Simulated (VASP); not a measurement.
Write the native input for VASP 6.6.1 that does the following.

```
Task                   : relaxation of cell and atoms
Functional             : PBE
Potentials or basis    : VASP PAW PBE potentials, release 64 (As_d, S)
Cutoff                 : 510 eV
k mesh                 : 6 × 6 × 1
Occupations            : gaussian, width 0.1 eV
Spin                   : no spin polarisation
Dipole correction      : no
Further INCAR settings : ALGO = Normal; EDIFF = 1e-07; IBRION = 2; EDIFFG = -0.04; NSW = 90; ISIF = 3
```

The structure of As5S lies in POSCAR:

```
As5S
1.0
    3.5934648200      0.0000000000      0.0000000000
   -1.7967324100      3.1120318200      0.0000000000
    0.0000000000      0.0000000000     17.0444010300
As S
5 1
Direct
    0.6666666700      0.3333333300      0.8533704300
    0.0000000000      0.0000000000      0.6760535800
    0.6666666700      0.3333333300      0.5000000000
    0.0000000000      0.0000000000      0.3239464200
    0.6666666700      0.3333333300      0.1466295700
    0.0000000000      0.0000000000      0.0000000000
```

The cell was generated, and may not be a known phase.

One way to write it, as run:

INCAR

```
  PREC = Accurate
  ENCUT = 510
  EDIFF = 1E-7
  ISMEAR = 0
  SIGMA = 0.1
  LREAL = F
  LASPH = T
  NELM = 120
  ALGO = Normal
  ISIF = 3
  LWAVE = F
  LCHARG = F
  GGA = PE
  IBRION = 2
  NSW = 90
  EDIFFG = -0.04
  GGA_COMPAT = F
  NELMIN = 4
```

KPOINTS

```
Automatic mesh
0
Gamma
  6 6 1
```

Potentials or basis: VASP PAW PBE potentials, release 64 (As_d, S).

The run is started by

```sh
$ cat potpaw_PBE.64/As_d/POTCAR potpaw_PBE.64/S/POTCAR > POTCAR
$ mpirun -np 1 vasp_std > vasp.out
```

It gave:

```json
{"Relaxed volume": "20.58 Å³/atom", "Relaxed cell": "a = 3.047 Å, b = 3.047 Å, c = 15.364 Å, α = 90.00°, β = 90.00°, γ = 120.00°", "Space group after relaxing (to 0.1 Å)": "P-6m2 (No. 187)", "Energy gained by relaxing": "918.1 meV/atom", "Ionic steps": "36", "Pressure after relaxing": "0.0 GPa", "Largest force after relaxing": "0.023 eV/Å", "Band gap on the k mesh": "zero (an odd number of electrons rules out a gap without spin polarisation)"}
```

Caveat: the k points lie up to 0.41 Å⁻¹ apart in the final cell, too coarse for converged energies and pressures of a metal; the volume moved by over 15 % at a fixed basis, so the end points are rough; this functional lacks dispersion, which binds layers or chains, so the pressure and a relaxed spacing across them are unreliable; an odd number of electrons without spin polarisation forces a metal; a magnetic or distorted state may lie lower.

It took 41 min on 1 thread of Intel(R) Xeon(R) Platinum 8375C CPU @ 2.90GHz (Ice Lake), on a shared host, peak memory 0.34 GiB.
